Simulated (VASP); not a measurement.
# Zr2Pb3C3 (P6/mmm) in VASP: notebook

Zr2Pb3C3 is run at these levels: PBE; tasks: single point.

All numbers are computed with VASP 6.6.1; they aren't measurements. Logs are shortened: lines on timing, memory, paths and dates and some standing lists are left out, and cuts for length are marked.

## Step 1: The cell of the first run

The structure is hexagonal, space group P6/mmm (No. 191). Conventional cell: a = 7.513 Å, b = 7.513 Å, c = 3.939 Å, α = 90.00°, β = 90.00°, γ = 120.00°. Zr (site symmetry -6m2) has 6 Pb at 2.93 Å and 2 Zr at 3.94 Å within 4.0 Å. Pb (site symmetry mmm) has 4 Zr at 2.93 Å and 6 Pb at 3.76 to 3.94 Å and 6 C at 3.76 to 3.98 Å within 4.0 Å. Within 1.8 Å of C (site symmetry 6/mmm) lie 2 C at 1.31 Å. Within 1.8 Å of C (site symmetry 6mm) lie 2 C at 1.31 to 1.32 Å.

## Step 2: Single point, PBE

INCAR

```
SYSTEM = Zr2Pb3C3
PREC = Accurate
ENCUT = 600
EDIFF = 1E-6
ISMEAR = 0
SIGMA = 0.2
LREAL = .False.
LASPH = .True.
NELM = 120
ALGO = Normal
ISIF = 2
LWAVE = .False.
LCHARG = .False.
GGA = PE
NBANDS = 49
GGA_COMPAT = .False.
```

KPOINTS

```
Automatic mesh
0
Gamma
  6 3 3
  0 0 0
```

POSCAR

```
Zr2Pb3C3
1.0
    0.0000000000      0.0000000000      3.9391152197
    7.5130787691      0.0000000000      0.0000000000
   -3.7565393846      6.5065170746      0.0000000000
Zr Pb C
2 3 3
Direct
    0.0000000000      0.3333333333      0.6666666667
    0.0000000000      0.6666666667      0.3333333333
    0.5000000000      0.5000000000      1.0000000000
    0.5000000000      0.0000000000      0.5000000000
    0.5000000000      0.5000000000      0.5000000000
    0.5000000000      0.0000000000      0.0000000000
    0.1669669468      0.0000000000      0.0000000000
    0.8330330532      0.0000000000      0.0000000000
```

Potentials or basis: VASP PAW PBE potentials, release 64 (Zr_sv, Pb_d, C).

Command:

```bash
$ cat potpaw_PBE.64/Zr_sv/POTCAR potpaw_PBE.64/Pb_d/POTCAR potpaw_PBE.64/C/POTCAR > POTCAR
$ mpirun -np 1 vasp_std > vasp.out
```

OUTCAR:

```text
SYSTEM = Zr2Pb3C3
   PREC = Accurate
   ENCUT = 600
   EDIFF = 1E-6
   ISMEAR = 0
   LREAL = .False.
   LASPH = .True.
   NELM = 120
   ISIF = 2
   GGA = PE

 ion  position               nearest neighbor table
   1  0.000  0.333  0.667-   3 2.93   3 2.93   4 2.93   4 2.93   5 2.93   5 2.93
   2  0.000  0.667  0.333-   3 2.93   3 2.93   4 2.93   4 2.93   5 2.93   5 2.93
   3  0.500  0.500  0.000-   1 2.93   2 2.93   1 2.93   2 2.93   4 3.76   4 3.76   5 3.76   5 3.76

   4  0.500  0.000  0.500-   1 2.93   2 2.93   1 2.93   2 2.93   3 3.76   3 3.76   5 3.76   5 3.76

   5  0.500  0.500  0.500-   1 2.93   2 2.93   1 2.93   2 2.93   3 3.76   3 3.76   4 3.76   4 3.76

   6  0.500  0.000  0.000-   7 1.31   8 1.31
   7  0.167  0.000  0.000-   6 1.31   8 1.32
   8  0.833  0.000  0.000-   6 1.31   7 1.32

  LATTYP: Found a hexagonal cell.
 ALAT       =     7.5130787691
 C/A-ratio  =     0.5243010676

  Lattice vectors:

 A1 = (   7.5130787691,   0.0000000000,   0.0000000000)
 A2 = (  -3.7565393846,   6.5065170746,   0.0000000000)
 A3 = (   0.0000000000,   0.0000000000,   3.9391152197)

Analysis of symmetry for initial positions (statically):
=====================================================================
 Subroutine PRICEL returns:
 Original cell was already a primitive cell.

 Routine SETGRP: Setting up the symmetry group for a
 hexagonal supercell.

 Subroutine GETGRP returns: Found 24 space group operations
 (whereof 24 operations were pure point group operations)
 out of a pool of 24 trial point group operations.

The static configuration has the point symmetry D_6h.

Analysis of symmetry for dynamics (positions and initial velocities):
=====================================================================
 Subroutine PRICEL returns:
 Original cell was already a primitive cell.

 Routine SETGRP: Setting up the symmetry group for a
 hexagonal supercell.

 Subroutine GETGRP returns: Found 24 space group operations
 (whereof 24 operations were pure point group operations)
 out of a pool of 24 trial point group operations.

The dynamic configuration has the point symmetry D_6h.

 Subroutine INISYM returns: Found 24 space group operations
 (whereof 24 operations are pure point group operations),
 and found     1 'primitive' translations

----------------------------------------------------------------------------------------

                                     Primitive cell

  volume of cell :     192.5596

  direct lattice vectors                    reciprocal lattice vectors
     0.000000000  0.000000000  3.939115220     0.000000000  0.000000000  0.253864115
     7.513078769  0.000000000  0.000000000     0.133101227  0.076846029  0.000000000
    -3.756539385  6.506517075  0.000000000     0.000000000  0.153692058  0.000000000

  length of vectors
     3.939115220  7.513078769  7.513078769     0.253864115  0.153692058  0.153692058

  position of ions in fractional coordinates (direct lattice)
     0.000000000  0.333333333  0.666666667
     0.000000000  0.666666667  0.333333333
     0.500000000  0.500000000  0.000000000
     0.500000000  0.000000000  0.500000000
     0.500000000  0.500000000  0.500000000
     0.500000000  0.000000000  0.000000000
     0.166966947  0.000000000  0.000000000
     0.833033053  0.000000000  0.000000000

  ion indices of the primitive-cell ions
   primitive index   ion index
                 1           1
                 2           2
                 3           3
                 4           4
                 5           5
                 6           6
                 7           7
                 8           8

----------------------------------------------------------------------------------------

 KPOINTS: Automatic mesh

Automatic generation of k-mesh.
 Grid dimensions read from file:
 generate k-points for:    6    3    3

 Generating k-lattice:

  Cartesian coordinates                     Fractional coordinates (reciprocal lattice)
     0.000000000  0.000000000  0.042310686     0.166666667  0.000000000  0.000000000
     0.044367076  0.025615343  0.000000000     0.000000000  0.333333333  0.000000000
     0.000000000  0.051230686  0.000000000     0.000000000  0.000000000  0.333333333

  Length of vectors
     0.042310686  0.051230686  0.051230686

  Shift w.r.t. Gamma in fractional coordinates (k-lattice)
     0.000000000  0.000000000  0.000000000

 Subroutine IBZKPT returns following result:
 ===========================================

 Found     12 irreducible k-points:

 Following reciprocal coordinates:
            Coordinates               Weight
  0.000000  0.000000  0.000000      1.000000
  0.166667  0.000000  0.000000      2.000000
  0.333333  0.000000  0.000000      2.000000
  0.500000  0.000000  0.000000      1.000000
  0.000000  0.333333  0.000000      6.000000
  0.166667  0.333333  0.000000     12.000000
  0.333333  0.333333  0.000000     12.000000
  0.500000  0.333333  0.000000      6.000000
  0.000000  0.333333  0.333333      2.000000
  0.166667  0.333333  0.333333      4.000000
  0.333333  0.333333  0.333333      4.000000
  0.500000  0.333333  0.333333      2.000000
   k-points           NKPTS =     12   k-points in BZ     NKDIM =     12   number of bands    NBANDS=     49
   number of dos      NEDOS =    301   number of ions     NIONS =      8
   total plane-waves  NPLWV = 115200
   dimension x,y,z NGX =    32 NGY =   60 NGZ =   60
   dimension x,y,z NGXF=    64 NGYF=  120 NGZF=  120
   ions per type =               2   3   3
   NGX,Y,Z   is equivalent  to a cutoff of  13.51, 13.28, 13.28 a.u.
   NGXF,Y,Z  is equivalent  to a cutoff of  27.01, 26.55, 26.55 a.u.
 SYSTEM =  Zr2Pb3C3
   PREC   = accura    normal or accurate (medium, high low for compatibility)
   ISTART =      0    job   : 0-new  1-cont  2-samecut
   ICHARG =      2    charge: 1-file 2-atom 10-const
   ISPIN  =      1    spin polarized calculation?
   LNONCOLLINEAR =      F non collinear calculations
   LSORBIT =      F    spin-orbit coupling
   LASPH  =      T    aspherical Exc in radial PAW
   ENCUT  =  600.0 eV  44.10 Ry    6.64 a.u.   7.87 15.01 15.01*2*pi/ulx,y,z
   NELM   =    120;   NELMIN=  2; NELMDL= -5     # of ELM steps
   EDIFF  = 0.1E-05   stopping-criterion for ELM
   LREAL  =      F    real-space projection
[... 7 lines left out ...]
   TEBEG  =    0.0;   TEEND  =   0.0 temperature during run
   PSTRESS=    0.0 pullay stress
   NELECT =      78.0000    total number of electrons
   NUPDOWN=      -1.0000    fix difference up-down
   EMIN   =  10.00;   EMAX   =-10.00  energy-range for DOS
   EFERMI =   0.00;   METHOD = LEGACY
   ISMEAR =     0;   SIGMA  =   0.20  broadening in eV -4-tet -1-fermi 0-gaus
   EFERMI_NEDOS =   21; number of points for ismear=-14 and -15
   IALGO  =     38    algorithm
   IMIX   =      4    mixing-type and parameters
     AMIX     =   0.40;   BMIX     =  1.00
     AMIX_MAG =   1.60;   BMIX_MAG =  1.00
  volume/ion in A,a.u.               =      24.07       162.43
  Fermi-wavevector in a.u.,A,eV,Ry     =   1.211299  2.289023 19.963078  1.467245
  Thomas-Fermi vector in A             =   2.346819
   LORBIT       =      0    0 simple, 1 ext, 2 COOP (PROOUT), +10 PAW based schemes
   GGA     = PE    functional components
   LHFCALC =     F    Hartree Fock is set to
   AEXX    =    0.0000 exact exchange contribution
   IVDW    =     0    specifies the selected vdW correction
   LEPSILON=     F    determine dielectric tensor
   LRPA    =     F    only Hartree local field effects (RPA)
 non-spin polarized calculation
 Gauss-broadening in eV      SIGMA  =   0.20
  energy-cutoff  :      600.00
  volume of cell :      192.56
 maximum number of plane-waves:      6448
 NGX is ok and might be reduce to    32

 number of electron      78.0000008 magnetization

 Free energy of the ion-electron system (eV)
  ---------------------------------------------------
  ext. energy  EPLUGINS =         0.00000000
  ---------------------------------------------------
  free energy    TOTEN  =       -50.86594256 eV

  energy without entropy =      -50.77540601  energy(sigma->0) =      -50.82067429

 E-fermi :   5.5517     XC(G=0):  -9.5331

 val. band max:        5.5324679205   @ k =   0.0000   0.3333   0.3333
 cond. band min:       5.6052510109   @ k =   0.0000   0.3333   0.0000
 fundamental gap:      0.0727830904
 Fermi energy:         5.5517139183

 k-point     1 :       0.0000    0.0000    0.0000
  band No.  band energies     occupation
      1     -43.7274      2.00000
      2     -43.7254      2.00000
      3     -21.8657      2.00000
      4     -21.8657      2.00000
      5     -21.8338      2.00000
      6     -21.8338      2.00000
[... 41 lines left out ...]
     48       8.3035      0.00000
     49       8.3374      0.00000

 k-point     2 :       0.1667    0.0000    0.0000
  band No.  band energies     occupation
      1     -43.7263      2.00000
      2     -43.7247      2.00000
      3     -21.8604      2.00000
      4     -21.8604      2.00000
      5     -21.8356      2.00000
      6     -21.8356      2.00000
[... 41 lines left out ...]
     48       8.4093      0.00000
     49      10.0769      0.00000

 k-point     3 :       0.3333    0.0000    0.0000
  band No.  band energies     occupation
      1     -43.7243      2.00000
      2     -43.7234      2.00000
      3     -21.8496      2.00000
      4     -21.8496      2.00000
      5     -21.8392      2.00000
      6     -21.8392      2.00000
[... 457 lines left out ...]
     48       8.7252      0.00000
     49       8.8163      0.00000

 k-point    12 :       0.5000    0.3333    0.3333
  band No.  band energies     occupation
      1     -43.7230      2.00000
      2     -43.7230      2.00000
      3     -21.8462      2.00000
      4     -21.8426      2.00000
      5     -21.8426      2.00000
      6     -21.8390      2.00000
[... 41 lines left out ...]
     48       7.9412      0.00000
     49       9.0052      0.00000

------------------------ aborting loop because EDIFF is reached ----------------------------------------

  FORCE on cell =-STRESS in cart. coord.  units (eV):
  Direction    XX          YY          ZZ          XY          YZ          ZX
  --------------------------------------------------------------------------------------
  -------------------------------------------------------------------------------------
  Total        1.0546049      1.0546049     -2.1456389     -0.0000000      0.0000000      0.0000000
  in kB        8.7747585      8.7747585    -17.8526226     -0.0000000      0.0000000      0.0000000
  external PRESSURE =      -0.1010352 kB  Pullay stress =       0.0000000 kB

 VOLUME and BASIS-vectors are now :
 -----------------------------------------------------------------------------
  energy-cutoff  :      600.00
  volume of cell :      192.56
      direct lattice vectors                 reciprocal lattice vectors
     0.000000000  0.000000000  3.939115220     0.000000000  0.000000000  0.253864115
     7.513078769  0.000000000  0.000000000     0.133101227  0.076846029  0.000000000
    -3.756539385  6.506517075  0.000000000     0.000000000  0.153692058  0.000000000

 POSITION                                       TOTAL-FORCE (eV/Angst)
 -----------------------------------------------------------------------------------
     -0.00000      4.33768      0.00000         0.000000     -0.000000      0.000000
      3.75654      2.16884      0.00000        -0.000000      0.000000      0.000000
      3.75654      0.00000      1.96956         0.000000      0.000000      0.000000
     -1.87827      3.25326      1.96956         0.000000      0.000000      0.000000
      1.87827      3.25326      1.96956         0.000000      0.000000      0.000000
      0.00000      0.00000      1.96956         0.000000      0.000000      0.000000
      0.00000      0.00000      0.65770         0.000000      0.000000      0.022319
      0.00000      0.00000      3.28141         0.000000     -0.000000     -0.022319
 -----------------------------------------------------------------------------------
    total drift:                               -0.000000     -0.000000      0.000000

  FREE ENERGIE OF THE ION-ELECTRON SYSTEM (eV)
  ---------------------------------------------------
  free  energy   TOTEN  =       -50.8659425619 eV

  energy  without entropy=      -50.7754060149  energy(sigma->0) =      -50.82067429
```

Wall time 6.5 min (1 thread of Intel Xeon 8259CL, shared host); peak memory 0.4 GiB.

What came out:

| Quantity | Value |
| --- | --- |
| Free energy | -50.8659 eV |
| Pressure | 0.0 GPa |
| Largest force | 0.022 eV/Å |
| Band gap on the k mesh | zero (bands 39 and 40 overlap by 1.29 eV) |

Forces on the atoms (eV/Å):
```
Zr   0.000  0.000  0.000
Zr   0.000  0.000  0.000
Pb   0.000  0.000  0.000
Pb   0.000  0.000  0.000
Pb   0.000  0.000  0.000
C    0.000  0.000  0.000
C    0.000  0.000  0.022
C    0.000  0.000 -0.022
```

Levels at points of the mesh, in eV from the Fermi level:
| k point | band 36 | band 37 | band 38 | band 39 | band 40 | band 41 | band 42 | band 43 |
| --- | --- | --- | --- | --- | --- | --- | --- | --- |
| (0.00, 0.00, 0.00) | -0.58 | -0.36 | 0.83 | 0.83 | 1.10 | 1.10 | 1.31 | 1.47 |
| (0.50, 0.00, 0.00) | -2.11 | -2.11 | -2.01 | -2.01 | 0.89 | 0.89 | 2.03 | 2.08 |

Caveat: spin-orbit coupling is left out, which moves the levels of the heavy elements.

## Step 3: Single point, PBE

This run uses another cell than the first one, of 21.11 Å³/atom.

INCAR

```
  ALGO = Normal
  EDIFF = 1E-6
  ENCUT = 600
  GGA = PE
  GGA_COMPAT = F
  ISIF = 2
  ISMEAR = 0
  LASPH = T
  LCHARG = T
  LELF = T
  LREAL = F
  LVHAR = T
  LWAVE = F
  NBANDS = 49
  NELM = 120
  PREC = Accurate
  SIGMA = 0.1
```

KPOINTS

```
k-points
0
Gamma
  3 3 4
```

POSCAR

```
Zr2Pb3C3
1.0
    6.9544448939      0.0000000000      0.0000000000
   -3.4772224469      6.0227259473      0.0000000000
    0.0000000000      0.0000000000      4.0315501625
Zr Pb C
2 3 3
Direct
    0.3333333333      0.6666666667      0.0000000000
    0.6666666667      0.3333333333      0.0000000000
    0.5000000000      0.0000000000      0.5000000000
    0.0000000000      0.5000000000      0.5000000000
    0.5000000000      0.5000000000      0.5000000000
    0.0000000000      0.0000000000      0.5000000000
    0.0000000000      0.0000000000      0.1668910102
    0.0000000000      0.0000000000      0.8331089898
```

Potentials or basis: VASP PAW PBE potentials, release 64 (Zr_sv, Pb_d, C).

Command:

```bash
$ cat potpaw_PBE.64/Zr_sv/POTCAR potpaw_PBE.64/Pb_d/POTCAR potpaw_PBE.64/C/POTCAR > POTCAR
$ mpirun -np 1 vasp_std > vasp.out
```

Wall time 4 min (1 thread of Intel Xeon 8259CL, shared host); peak memory 0.35 GiB.

The run converged. Its results:

```yaml
Free_energy: -50.2073 eV
Pressure: 4.3 GPa
Largest_force: 0.463 eV/Å
Band_gap_on_the_k_mesh: zero (bands 39 and 40 overlap by 1.42 eV)
```

Forces on the atoms (eV/Å):
```
Zr   0.000  0.000  0.000
Zr   0.000  0.000  0.000
Pb   0.000  0.000  0.000
Pb   0.000  0.000  0.000
Pb   0.000  0.000  0.000
C    0.000  0.000  0.000
C    0.000  0.000  0.463
C    0.000  0.000 -0.463
```

Stress tensor (GPa, compression positive):
```
5.84 0.00 0.00
0.00 5.84 0.00
0.00 0.00 1.12
```

Levels at points of the mesh, in eV from the Fermi level:
| k point | band 35 | band 36 | band 37 | band 38 | band 39 | band 40 | band 41 | band 42 | band 43 | band 44 |
| --- | --- | --- | --- | --- | --- | --- | --- | --- | --- | --- |
| (0.00, 0.00, 0.00) | -1.14 | -1.14 | -0.44 | 1.18 | 1.30 | 1.30 | 1.39 | 1.39 | 1.49 | 1.49 |
| (0.00, 0.00, 0.50) | -2.79 | -2.03 | -2.03 | -1.64 | -1.64 | 1.13 | 1.13 | 1.54 | 2.31 | 2.42 |

Caveat: the k points lie up to 0.39 Å⁻¹ apart, too coarse for converged energies and pressures of a metal; spin-orbit coupling is left out, which moves the levels of the heavy elements.

## Step 4: Single point, PBE

This run uses another cell than the first one, of 23.61 Å³/atom.

INCAR

```
SYSTEM = Zr2Pb3C3
ALGO = Normal
EDIFF = 1E-6
ENCUT = 600
GGA = PE
GGA_COMPAT = .FALSE.
ISIF = 2
ISMEAR = 0
LASPH = .TRUE.
LCHARG = .FALSE.
LREAL = .FALSE.
LWAVE = .FALSE.
NBANDS = 49
NELM = 120
PREC = Accurate
SIGMA = 0.1
```

KPOINTS

```
k-points
0
G
  3 3 4
  0 0 0
```

POSCAR

```
Zr2Pb3C3
1.0
    7.4206761061      0.0000000000      0.0000000000
   -3.7103380530      6.4264940212      0.0000000000
    0.0000000000      0.0000000000      3.9603670770
Zr Pb C
2 3 3
Direct
    0.3333333333      0.6666666667      0.0000000000
    0.6666666667      0.3333333333      0.0000000000
    0.5000000000      0.0000000000      0.5000000000
    0.0000000000      0.5000000000      0.5000000000
    0.5000000000      0.5000000000      0.5000000000
    0.0000000000      0.0000000000      0.5000000000
    0.0000000000      0.0000000000      0.1679130241
    0.0000000000      0.0000000000      0.8320869759
```

Command:

```bash
$ cat potpaw_PBE.64/Zr_sv/POTCAR potpaw_PBE.64/Pb_d/POTCAR potpaw_PBE.64/C/POTCAR > POTCAR
$ mpirun -np 1 vasp_std > vasp.out
```

Wall time 6.4 min (1 thread of Intel Xeon 8259CL, shared host); peak memory 0.38 GiB.

The run converged. Its results:

```yaml
Free_energy: -50.5991 eV
Pressure: 0.2 GPa
Largest_force: 0.023 eV/Å
Band_gap_on_the_k_mesh: zero (bands 39 and 40 overlap by 0.94 eV)
```

Forces on the atoms (eV/Å):
```
Zr   0.000  0.000  0.000
Zr   0.000  0.000  0.000
Pb   0.000  0.000  0.000
Pb   0.000  0.000  0.000
Pb   0.000  0.000  0.000
C    0.000  0.000  0.000
C    0.000  0.000 -0.023
C    0.000  0.000  0.023
```

Stress tensor (GPa, compression positive):
```
0.23 0.00 0.00
0.00 0.23 0.00
0.00 0.00 0.03
```

Levels at points of the mesh, in eV from the Fermi level:
| k point | band 36 | band 37 | band 38 | band 39 | band 40 | band 41 | band 42 | band 43 |
| --- | --- | --- | --- | --- | --- | --- | --- | --- |
| (0.00, 0.00, 0.00) | -0.77 | -0.44 | 0.84 | 0.84 | 1.07 | 1.07 | 1.35 | 1.38 |
| (0.00, 0.00, 0.50) | -2.18 | -2.18 | -1.89 | -1.89 | 0.88 | 0.88 | 2.00 | 2.03 |

Caveat: the k points lie up to 0.40 Å⁻¹ apart, too coarse for converged energies and pressures of a metal; spin-orbit coupling is left out, which moves the levels of the heavy elements.

## Step 5: Overview

```tsv
cell	k mesh	smearing	gap on the mesh (eV)	pressure (GPa)	largest force (eV/Å)
a = 3.939, b = 7.513, c = 7.513 Å, angles 120.0, 90.0, 90.0°, 8 atoms, atomic positions A	6 × 3 × 3	gaussian 0.2 eV	none	0.0	0.02
a = 6.954, b = 6.954, c = 4.032 Å, angles 90.0, 90.0, 120.0°, 8 atoms, atomic positions B	3 × 3 × 4	gaussian 0.1 eV	none	4.3	0.46
a = 7.421, b = 7.421, c = 3.960 Å, angles 90.0, 90.0, 120.0°, 8 atoms, atomic positions C	3 × 3 × 4	gaussian 0.1 eV	none	0.2	0.02
```

Alike in all rows: task single point; level PBE; potentials or basis VASP PAW PBE potentials, release 64 (Zr_sv, Pb_d, C); no spin polarisation; cutoff (eV) 600.

Caveats: some runs use coarse meshes; spin-orbit coupling is left out, which moves the levels of the heavy elements.

Absolute energies hang on the potentials; compare differences alone.

The gap in the log of VASP goes by the Fermi energy; the results here count the filled bands.